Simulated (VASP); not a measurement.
# GaS5 (I4/m) in VASP: a series of runs

Runs on GaS5. Level: PBE. Tasks: single point.

Everything below comes from runs of VASP 6.6.1. Logs are shortened: lines on timing, memory, paths and dates and some standing lists are left out, and cuts for length are marked.

### 1 The cell of the first run

The structure is tetragonal, space group I4/m (No. 87). Conventional cell: a = 6.310 Å, b = 6.310 Å, c = 6.579 Å, α = 90.00°, β = 90.00°, γ = 90.00°. Ga (site symmetry 4/m) has 6 S at 2.60 to 3.29 Å within 3.4 Å. Within 2.7 Å of S (site symmetry m) lie 2 S at 2.06 to 2.47 Å and 1 Ga at 2.60 Å. S (site symmetry 4/m) has 4 S at 2.47 Å and 2 Ga at 3.29 Å within 3.3 Å.

The cell was generated, and may not be a known phase.

### 2 Single point, PBE

File INCAR:

```
PREC = Accurate
ENCUT = 500
EDIFF = 1E-6
ISMEAR = 0
SIGMA = 0.1
LREAL = F
LASPH = T
NELM = 120
ALGO = Normal
ISIF = 2
LWAVE = F
LCHARG = F
GGA = PE
NBANDS = 30
GGA_COMPAT = F
```

File KPOINTS:

```
Automatic mesh
0
Gamma
  4 4 4
```

File POSCAR:

```
GaS5
1.0
   -3.1551349337      3.1551349337      3.2893602865
    3.1551349337     -3.1551349337      3.2893602865
    3.1551349337      3.1551349337     -3.2893602865
Ga S
1 5
Direct
    0.0000000000      0.0000000000      0.0000000000
    0.6063768389      0.8764480961      0.4828249349
    0.5000000000      0.5000000000      0.0000000000
    0.3936231611      0.1235519039      0.5171750651
    0.8764480961      0.3936231611      0.2700712572
    0.1235519039      0.6063768389      0.7299287428
```

Potentials or basis: VASP PAW PBE potentials, release 64 (Ga_d, S).

Launch:

```bash
> cat potpaw_PBE.64/Ga_d/POTCAR potpaw_PBE.64/S/POTCAR > POTCAR
> mpirun -np 1 vasp_std > vasp.out
```

OUTCAR:

```text
PREC = Accurate
   ENCUT = 500
   EDIFF = 1E-6
   ISMEAR = 0
   LREAL = F
   LASPH = T
   NELM = 120
   ISIF = 2
   GGA = PE

 ion  position               nearest neighbor table
   1  0.000  0.000  0.000-   5 2.60   6 2.60   4 2.60   2 2.60
   2  0.606  0.876  0.483-   4 2.06   3 2.47   1 2.60
   3  0.500  0.500  0.000-   2 2.47   4 2.47   5 2.47   6 2.47
   4  0.394  0.124  0.517-   2 2.06   3 2.47   1 2.60
   5  0.876  0.394  0.270-   6 2.06   3 2.47   1 2.60
   6  0.124  0.606  0.730-   5 2.06   3 2.47   1 2.60

  LATTYP: Found a body centered tetragonal cell.
 ALAT       =     6.3102698674
 C/A-ratio  =     1.0425418740

  Lattice vectors:

 A1 = (  -3.1551349337,   3.1551349337,   3.2893602865)
 A2 = (   3.1551349337,  -3.1551349337,   3.2893602865)
 A3 = (   3.1551349337,   3.1551349337,  -3.2893602865)

Analysis of symmetry for initial positions (statically):
=====================================================================
 Subroutine PRICEL returns:
 Original cell was already a primitive cell.

 Routine SETGRP: Setting up the symmetry group for a
 body centered tetragonal supercell.

 Subroutine GETGRP returns: Found  8 space group operations
 (whereof  8 operations were pure point group operations)
 out of a pool of 16 trial point group operations.

The static configuration has the point symmetry C_4h.

Analysis of symmetry for dynamics (positions and initial velocities):
=====================================================================
 Subroutine PRICEL returns:
 Original cell was already a primitive cell.

 Routine SETGRP: Setting up the symmetry group for a
 body centered tetragonal supercell.

 Subroutine GETGRP returns: Found  8 space group operations
 (whereof  8 operations were pure point group operations)
 out of a pool of 16 trial point group operations.

The dynamic configuration has the point symmetry C_4h.

 Subroutine INISYM returns: Found  8 space group operations
 (whereof  8 operations are pure point group operations),
 and found     1 'primitive' translations

----------------------------------------------------------------------------------------

                                     Primitive cell

  volume of cell :     130.9807

  direct lattice vectors                    reciprocal lattice vectors
[... 83 lines left out ...]
   NELM   =    120;   NELMIN=  2; NELMDL= -5     # of ELM steps
   EDIFF  = 0.1E-05   stopping-criterion for ELM
   LREAL  =      F    real-space projection
   EDIFFG = 0.1E-04   stopping-criterion for IOM
   NSW    =      0    number of steps for IOM
   IBRION =     -1    ionic relax: 0-MD 1-quasi-New 2-CG
   NFREE  =      0    steps in history (QN), initial steepest desc. (CG)
   ISIF   =      2    stress and relaxation
   ISYM   =      2    0-nonsym 1-usesym 2-fastsym
   POTIM  = 0.5000    time-step for ionic-motion
   TEBEG  =    0.0;   TEEND  =   0.0 temperature during run
   PSTRESS=    0.0 pullay stress
   NELECT =      43.0000    total number of electrons
   NUPDOWN=      -1.0000    fix difference up-down
   EMIN   =  10.00;   EMAX   =-10.00  energy-range for DOS
   EFERMI =   0.00;   METHOD = LEGACY
   ISMEAR =     0;   SIGMA  =   0.10  broadening in eV -4-tet -1-fermi 0-gaus
   EFERMI_NEDOS =   21; number of points for ismear=-14 and -15
   IALGO  =     38    algorithm
   IMIX   =      4    mixing-type and parameters
     AMIX     =   0.40;   BMIX     =  1.00
     AMIX_MAG =   1.60;   BMIX_MAG =  1.00
  volume/ion in A,a.u.               =      21.83       147.32
  Fermi-wavevector in a.u.,A,eV,Ry     =   1.129350  2.134162 17.353297  1.275431
  Thomas-Fermi vector in A             =   2.266043
   LORBIT       =      0    0 simple, 1 ext, 2 COOP (PROOUT), +10 PAW based schemes
   GGA     = PE    functional components
   LHFCALC =     F    Hartree Fock is set to
   AEXX    =    0.0000 exact exchange contribution
   IVDW    =     0    specifies the selected vdW correction
   LEPSILON=     F    determine dielectric tensor
   LRPA    =     F    only Hartree local field effects (RPA)
 non-spin polarized calculation
 Gauss-broadening in eV      SIGMA  =   0.10
  energy-cutoff  :      500.00
  volume of cell :      130.98
 maximum number of plane-waves:      3364
   NGX = 21   NGY = 21   NGZ = 21

 number of electron      43.0000013 magnetization

 Free energy of the ion-electron system (eV)
  ---------------------------------------------------
  ext. energy  EPLUGINS =         0.00000000
  ---------------------------------------------------
  free energy    TOTEN  =       -21.84045997 eV

  energy without entropy =      -21.82783435  energy(sigma->0) =      -21.83414716

 E-fermi :   3.9269     XC(G=0):  -9.3632

 val. band max:        3.8644979822   @ k =  -0.2500  -0.2500   0.2500
 cond. band min:       3.9526811960   @ k =  -0.2500   0.2500   0.2500
 fundamental gap:      0.0881832138
 Fermi energy:         3.9269328640

 k-point     1 :       0.0000    0.0000    0.0000
  band No.  band energies     occupation
      1     -11.9835      2.00000
      2     -10.9831      2.00000
      3     -10.7038      2.00000
      4     -10.6719      2.00000
      5     -10.6719      2.00000
      6     -10.6492      2.00000
[... 451 lines left out ...]
     29       9.9160      0.00000
     30       9.9161      0.00000

------------------------ aborting loop because EDIFF is reached ----------------------------------------

  FORCE on cell =-STRESS in cart. coord.  units (eV):
  Direction    XX          YY          ZZ          XY          YZ          ZX
  --------------------------------------------------------------------------------------
  -------------------------------------------------------------------------------------
  Total       -0.2152578     -0.2152578      0.2995906      0.0000001     -0.0000000     -0.0000000
  in kB       -2.6330690     -2.6330690      3.6646417      0.0000016     -0.0000000     -0.0000000
  external PRESSURE =      -0.5338321 kB  Pullay stress =       0.0000000 kB

 VOLUME and BASIS-vectors are now :
 -----------------------------------------------------------------------------
  energy-cutoff  :      500.00
  volume of cell :      130.98
      direct lattice vectors                 reciprocal lattice vectors
    -3.155134934  3.155134934  3.289360287     0.000000000  0.158471828  0.152005240
     3.155134934 -3.155134934  3.289360287     0.158471828  0.000000000  0.152005240
     3.155134934  3.155134934 -3.289360287     0.158471828  0.158471828  0.000000000

 POSITION                                       TOTAL-FORCE (eV/Angst)
 -----------------------------------------------------------------------------------
      0.00000      0.00000      0.00000        -0.000000     -0.000000     -0.000000
      2.37549      0.67127      3.28936         0.090057     -0.103648     -0.000000
      0.00000      0.00000      3.28936        -0.000000     -0.000000     -0.000000
      0.77965      2.48387     -0.00000        -0.090057      0.103648      0.000000
     -0.67127      2.37549      3.28936         0.103648      0.090057     -0.000000
      3.82640      0.77965      0.00000        -0.103648     -0.090057      0.000000
 -----------------------------------------------------------------------------------
    total drift:                                0.000000     -0.000000      0.000000

  FREE ENERGIE OF THE ION-ELECTRON SYSTEM (eV)
  ---------------------------------------------------
  free  energy   TOTEN  =       -21.8404599719 eV

  energy  without entropy=      -21.8278343487  energy(sigma->0) =      -21.83414716
```

OSZICAR:

```text
N       E                     dE             d eps       ncg     rms          rms(c)
DAV:   1     0.334197652890E+03    0.33420E+03   -0.18349E+04   920   0.154E+03
DAV:   2     0.239579639537E+02   -0.31024E+03   -0.29503E+03   952   0.390E+02
DAV:   3    -0.198987804505E+02   -0.43857E+02   -0.42272E+02  1034   0.119E+02
DAV:   4    -0.221061456070E+02   -0.22074E+01   -0.21724E+01  1074   0.283E+01
DAV:   5    -0.221801061783E+02   -0.73961E-01   -0.73868E-01  1080   0.480E+00    0.211E+01
DAV:   6    -0.218719763099E+02    0.30813E+00   -0.76494E-01  1258   0.785E+00    0.130E+01
DAV:   7    -0.218457942804E+02    0.26182E-01   -0.28438E-01  1108   0.276E+00    0.269E+00
DAV:   8    -0.218410046256E+02    0.47897E-02   -0.56125E-02  1072   0.161E+00    0.266E-01
DAV:   9    -0.218404910496E+02    0.51358E-03   -0.68500E-03  1008   0.422E-01    0.182E-01
DAV:  10    -0.218403999369E+02    0.91113E-04   -0.87891E-04  1168   0.184E-01    0.965E-02
DAV:  11    -0.218404425628E+02   -0.42626E-04   -0.15312E-04  1004   0.706E-02    0.325E-02
DAV:  12    -0.218404575843E+02   -0.15021E-04   -0.24857E-05  1064   0.287E-02    0.143E-02
DAV:  13    -0.218404599368E+02   -0.23526E-05   -0.41035E-06  1012   0.105E-02    0.691E-03
DAV:  14    -0.218404599719E+02   -0.35098E-07   -0.38916E-07   660   0.514E-03
   1 F= -.21840460E+02 E0= -.21834147E+02  d E =-.126256E-01
```

Run time: 44 s. Hardware: 1 thread of Intel Xeon (Emerald Rapids), shared host; peak memory 0.25 GiB.

What came out:

* Free energy: -21.8405 eV
* Pressure: -0.1 GPa
* Largest force: 0.137 eV/Å
* Band gap on the k mesh: zero (an odd number of electrons rules out a gap without spin polarisation)

Forces on the atoms (eV/Å):
```
Ga   0.000  0.000  0.000
S    0.090 -0.104  0.000
S    0.000  0.000  0.000
S   -0.090  0.104  0.000
S    0.104  0.090  0.000
S   -0.104 -0.090  0.000
```

Stress tensor (GPa, compression positive):
```
-0.26  0.00  0.00
 0.00 -0.26  0.00
 0.00  0.00  0.37
```

Caveat: an odd number of electrons without spin polarisation forces a metal; a magnetic or distorted state may lie lower.

### 3 Single point, PBE

File INCAR:

```
PREC     = Accurate       # precision mode
ENCUT    = 500            # plane-wave cutoff, eV
EDIFF    = 1E-6           # SCF threshold, eV
ISMEAR   = 0              # smearing method
SIGMA    = 0.2            # smearing width, eV
LREAL    = F              # projectors in reciprocal space
LASPH    = T              # aspherical terms in the spheres
NELM     = 120            # most SCF steps
ALGO     = Normal         # electronic algorithm
ISIF     = 2              # what is computed and relaxed
LWAVE    = F              # write WAVECAR
LCHARG   = F              # write CHGCAR
GGA      = PE             # functional
NBANDS   = 30             # bands
GGA_COMPAT= F
```

KPOINTS is that of step 2.

POSCAR is that of step 2.

Potentials or basis: VASP PAW PBE potentials, release 64 (Ga_d, S).

Launch:

```bash
> cat potpaw_PBE.64/Ga_d/POTCAR potpaw_PBE.64/S/POTCAR > POTCAR
> mpirun -np 1 vasp_std > vasp.out
```

OUTCAR:

```text
PREC = Accurate
   ENCUT = 500
   EDIFF = 1E-6
   ISMEAR = 0
   LREAL = F
   LASPH = T
   NELM = 120
   ISIF = 2
   GGA = PE

 ion  position               nearest neighbor table
   1  0.000  0.000  0.000-   5 2.60   6 2.60   4 2.60   2 2.60
   2  0.606  0.876  0.483-   4 2.06   3 2.47   1 2.60
   3  0.500  0.500  0.000-   2 2.47   4 2.47   5 2.47   6 2.47
   4  0.394  0.124  0.517-   2 2.06   3 2.47   1 2.60
   5  0.876  0.394  0.270-   6 2.06   3 2.47   1 2.60
   6  0.124  0.606  0.730-   5 2.06   3 2.47   1 2.60

  LATTYP: Found a body centered tetragonal cell.
 ALAT       =     6.3102698674
 C/A-ratio  =     1.0425418740

  Lattice vectors:

 A1 = (  -3.1551349337,   3.1551349337,   3.2893602865)
 A2 = (   3.1551349337,  -3.1551349337,   3.2893602865)
 A3 = (   3.1551349337,   3.1551349337,  -3.2893602865)

Analysis of symmetry for initial positions (statically):
=====================================================================
 Subroutine PRICEL returns:
 Original cell was already a primitive cell.

 Routine SETGRP: Setting up the symmetry group for a
[... 168 lines left out ...]
 cond. band min:       3.9555115493   @ k =  -0.2500   0.2500   0.2500
 fundamental gap:      0.0937888241
 Fermi energy:         3.9401017371

 k-point     1 :       0.0000    0.0000    0.0000
  band No.  band energies     occupation
      1     -11.9855      2.00000
      2     -10.9875      2.00000
      3     -10.7102      2.00000
      4     -10.6784      2.00000
      5     -10.6784      2.00000
      6     -10.6556      2.00000
[... 451 lines left out ...]
     29       9.9133      0.00000
     30       9.9133      0.00000

------------------------ aborting loop because EDIFF is reached ----------------------------------------

  FORCE on cell =-STRESS in cart. coord.  units (eV):
  Direction    XX          YY          ZZ          XY          YZ          ZX
  --------------------------------------------------------------------------------------
  -------------------------------------------------------------------------------------
  Total       -0.2198297     -0.2198297      0.2841880      0.0000001      0.0000000      0.0000000
  in kB       -2.6889932     -2.6889932      3.4762338      0.0000015      0.0000000      0.0000000
  external PRESSURE =      -0.6339175 kB  Pullay stress =       0.0000000 kB

 VOLUME and BASIS-vectors are now :
 -----------------------------------------------------------------------------
  energy-cutoff  :      500.00
  volume of cell :      130.98
      direct lattice vectors                 reciprocal lattice vectors
    -3.155134934  3.155134934  3.289360287     0.000000000  0.158471828  0.152005240
     3.155134934 -3.155134934  3.289360287     0.158471828  0.000000000  0.152005240
     3.155134934  3.155134934 -3.289360287     0.158471828  0.158471828  0.000000000

 POSITION                                       TOTAL-FORCE (eV/Angst)
 -----------------------------------------------------------------------------------
      0.00000      0.00000      0.00000        -0.000000     -0.000000     -0.000000
      2.37549      0.67127      3.28936         0.086167     -0.073119      0.000000
      0.00000      0.00000      3.28936        -0.000000      0.000000     -0.000000
      0.77965      2.48387     -0.00000        -0.086167      0.073119      0.000000
     -0.67127      2.37549      3.28936         0.073119      0.086167      0.000000
      3.82640      0.77965      0.00000        -0.073119     -0.086167     -0.000000
 -----------------------------------------------------------------------------------
    total drift:                                0.000000     -0.000000      0.000000

  FREE ENERGIE OF THE ION-ELECTRON SYSTEM (eV)
  ---------------------------------------------------
  free  energy   TOTEN  =       -21.8602928921 eV

  energy  without entropy=      -21.8056018907  energy(sigma->0) =      -21.83294739
```

OSZICAR:

```text
N       E                     dE             d eps       ncg     rms          rms(c)
DAV:   1     0.334182305259E+03    0.33418E+03   -0.18349E+04   920   0.154E+03
DAV:   2     0.239383658157E+02   -0.31024E+03   -0.29494E+03   952   0.390E+02
DAV:   3    -0.199180516161E+02   -0.43856E+02   -0.42271E+02  1034   0.119E+02
DAV:   4    -0.221267173319E+02   -0.22087E+01   -0.21722E+01  1074   0.283E+01
DAV:   5    -0.222006031981E+02   -0.73886E-01   -0.73794E-01  1080   0.480E+00    0.212E+01
DAV:   6    -0.218940922908E+02    0.30651E+00   -0.73787E-01  1258   0.778E+00    0.130E+01
DAV:   7    -0.218650808034E+02    0.29011E-01   -0.28829E-01  1116   0.283E+00    0.256E+00
DAV:   8    -0.218609275701E+02    0.41532E-02   -0.53319E-02  1072   0.165E+00    0.286E-01
DAV:   9    -0.218603085575E+02    0.61901E-03   -0.64052E-03  1018   0.422E-01    0.176E-01
DAV:  10    -0.218602382695E+02    0.70288E-04   -0.98159E-04  1152   0.208E-01    0.942E-02
DAV:  11    -0.218602743277E+02   -0.36058E-04   -0.14654E-04  1020   0.677E-02    0.352E-02
DAV:  12    -0.218602910741E+02   -0.16746E-04   -0.30302E-05  1042   0.322E-02    0.137E-02
DAV:  13    -0.218602927669E+02   -0.16928E-05   -0.39443E-06  1010   0.109E-02    0.729E-03
DAV:  14    -0.218602928921E+02   -0.12525E-06   -0.43832E-07   654   0.460E-03
   1 F= -.21860293E+02 E0= -.21832947E+02  d E =-.546910E-01
```

Run time: 68 s. Hardware: 1 thread of Intel Xeon 8481C, shared host; peak memory 0.24 GiB.

What came out:

- Free energy: -21.8603 eV
- Pressure: -0.1 GPa
- Largest force: 0.113 eV/Å
- Band gap on the k mesh: zero (an odd number of electrons rules out a gap without spin polarisation)

Forces on the atoms (eV/Å):
```
Ga   0.000  0.000  0.000
S    0.086 -0.073  0.000
S    0.000  0.000  0.000
S   -0.086  0.073  0.000
S    0.073  0.086  0.000
S   -0.073 -0.086  0.000
```

Stress tensor (GPa, compression positive):
```
-0.27  0.00  0.00
 0.00 -0.27  0.00
 0.00  0.00  0.35
```

Levels at points of the mesh, in eV from the Fermi level:
```tsv
k point	band 18	band 19	band 20	band 21	band 22	band 23	band 24	band 25
(0.00, 0.00, 0.00)	-1.59	-1.35	-1.35	-1.09	-0.27	-0.27	2.32	3.37
(0.50, 0.00, 0.00)	-2.14	-1.47	-1.29	-0.72	-0.17	0.97	2.03	2.59
(0.50, 0.50, 0.00)	-2.94	-1.77	-0.78	-0.49	0.31	2.02	2.12	2.25
(0.50, 0.50, 0.50)	-1.71	-0.74	-0.29	-0.29	-0.25	-0.25	1.92	3.19
```

Caveat: an odd number of electrons without spin polarisation forces a metal; a magnetic or distorted state may lie lower.

The gap in the log of VASP goes by the Fermi energy; the results here count the filled bands.